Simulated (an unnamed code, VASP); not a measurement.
## Two plane-wave programs on Ru

```xyz
6
Lattice="2.6749 0.0000 0.0000 0.0000 4.2243 0.0000 0.0000 0.0000 21.4053" Properties=species:S:1:pos:R:3 pbc="T T T"
Ru    2.0062    3.1683    8.0000
Ru    0.6687    1.0561    8.7722
Ru    0.6687    3.1683   10.3166
Ru    2.0062    1.0561   11.0887
Ru    2.0062    3.1683   12.6331
Ru    0.6687    1.0561   13.4053
```

Alike in both runs: task single point; functional LDA; k mesh 14 × 9 × 1; occupations fermi-dirac, width 0.08 eV; no spin polarisation.

```csv
,VASP,unnamed code
version,VASP 6.6.1,unnamed code
potentials or method,"VASP PAW LDA potentials, release 64 (Ru_pv)","PAW with the unnamed code's default frozen-core files, scalar-relativistic"
plane-wave cutoff (eV),520,420
valence electrons in the cell,84,96
```

The unnamed code gave:

| Quantity | Value |
| --- | --- |
| rms of the force components (eV/Å) | 0.393 |

Problem. Which values does VASP return?

Solution. rms of the force components (eV/Å): 0.378.

LDA's correlation is that of Perdew and Zunger in VASP and of Perdew and Wang (1992) in the unnamed code. Atom by atom the forces differ by 0.020 eV/Å (rms over components). VASP's potentials hold 84 valence electrons a cell and the unnamed code's 96, so a difference there can come from the potentials and not from the codes.

Time and hardware:

- unnamed code: 29 s of wall time on 2 threads of an Arm Neoverse V2, started by `dft run input.yaml --threads 2 --pin off --max-ram 4096MiB --backend cpu --events-out ev --progress --plain --runs-dir out`.

Each time is that of a single run on a shared host, so it is rough. A time includes anything else that the run computed. The unnamed code was a development build. These times show the scale of the cost.
